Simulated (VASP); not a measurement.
## CuCl (zinc blende type): single point with PBE

Crystal: CuCl (zinc blende type).

```
Cu Cl
1.0
     0.00000    2.71000    2.71000
     2.71000    0.00000    2.71000
     2.71000    2.71000    0.00000
Cu Cl
1 1
Direct
  0.00639 0.00639 0.00639
  0.25000 0.25000 0.25000
```

* Program: VASP 6.6.1
* Task: single point
* Functional: PBE
* Potentials or basis: VASP PAW PBE potentials, release 64 (Cu, Cl)
* Cutoff: 600 eV
* k mesh: 4 × 4 × 4
* Occupations: fermi-dirac, width 0.05 eV
* Spin: no spin polarisation
* Dipole correction: no
* Further INCAR settings: ALGO = Normal; EDIFF = 1e-06; NBANDS = 16

| Property | Result |
| --- | --- |
| Pressure | 0.5 GPa |
| Largest force | 0.109 eV/Å |
| Band gap on the k mesh | 0.52 eV |

Forces in eV/Å, atoms in the order of the input:
```
Cu  -0.063 -0.063 -0.063
Cl   0.063  0.063  0.063
```

Stress tensor (GPa, compression positive):
```
0.48 0.46 0.46
0.46 0.48 0.46
0.46 0.46 0.48
```

Levels at points of the mesh, in eV from the valence-band top:
```
           k point  band 6  band 7  band 8  band 9  band 10  band 11  band 12  band 13
(0.00, 0.00, 0.00)   -1.51   -0.07   -0.07    0.00     0.52     6.71     6.71     6.73
(0.50, 0.00, 0.00)   -1.42   -1.36   -0.58   -0.54     2.83     6.71     6.98     7.26
(0.50, 0.50, 0.50)   -1.45   -1.45   -0.69   -0.69     2.92     6.82     7.20     7.20
(0.50, 0.50, 0.00)   -1.40   -1.33   -1.15   -1.10     3.40     4.43     8.70    10.87
```

Wall time 18 s on 1 thread of Intel Xeon 8259CL (shared host), peak memory 0.17 GiB.

Caveat: the k points lie up to 0.50 Å⁻¹ apart; semilocal functionals underestimate gaps, and a narrow one can read as zero.
